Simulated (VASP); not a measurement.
Here is a VASP 6.6.1 calculation.

File INCAR:

```
SYSTEM = Mg3SiO3
  PREC = Accurate
  ENCUT = 520
  EDIFF = 1E-6
  ISMEAR = 0
  SIGMA = 0.05
  LREAL = .False.
  LASPH = .True.
  NELM = 150
  ALGO = Normal
  ISIF = 2
  LWAVE = .False.
  LCHARG = .False.
  ISPIN = 2
  MAGMOM = 0 0 0 0 0 0 2
  LORBIT = 11
  LDIPOL = .True.
  IDIPOL = 3
  DIPOL = 0.5 0.5 0.344
  GGA = PE
  NBANDS = 27
```

Contents of KPOINTS:

```
regular mesh
0
Gamma
  9 9 1
  0 0 0
```

Contents of POSCAR:

```
Mg3SiO3
1.0
    3.0085896295      0.0000000000      0.0000000000
    0.0000000000      3.0085896295      0.0000000000
    0.0000000000      0.0000000000     19.7799623107
Mg O Si
3 3 1
Direct
    0.5000000000      0.5000000000      0.2022248545
    0.0000000000      0.0000000000      0.3100331116
    0.5000000000      0.5000000000      0.4161289118
    0.0000000000      0.0000000000      0.2022248545
    0.5000000000      0.5000000000      0.3095409235
    0.0000000000      0.0000000000      0.4186035434
    0.1250000000      0.2500000000      0.5503676852
```

Potentials or basis: VASP PAW PBE potentials, release 64 (Mg, O, Si).

Command:

```sh
$ cat potpaw_PBE.64/Mg/POTCAR potpaw_PBE.64/O/POTCAR potpaw_PBE.64/Si/POTCAR > POTCAR
$ mpirun -np 1 vasp_std > vasp.out
```

(1) What does it give for the band gap on the k mesh?

(2) What does it give for the largest force?

(3) What does it give for the net moment?

Answers

(1) zero (filled and empty bands overlap).

(2) 0.476 eV/Å.

(3) 0.00 μB per cell.

Run time: the PBE single point behind this (7 atoms in its input) took 19 min on one MPI rank of Intel Xeon 8481C. The host was shared with other jobs, which can slow a run.
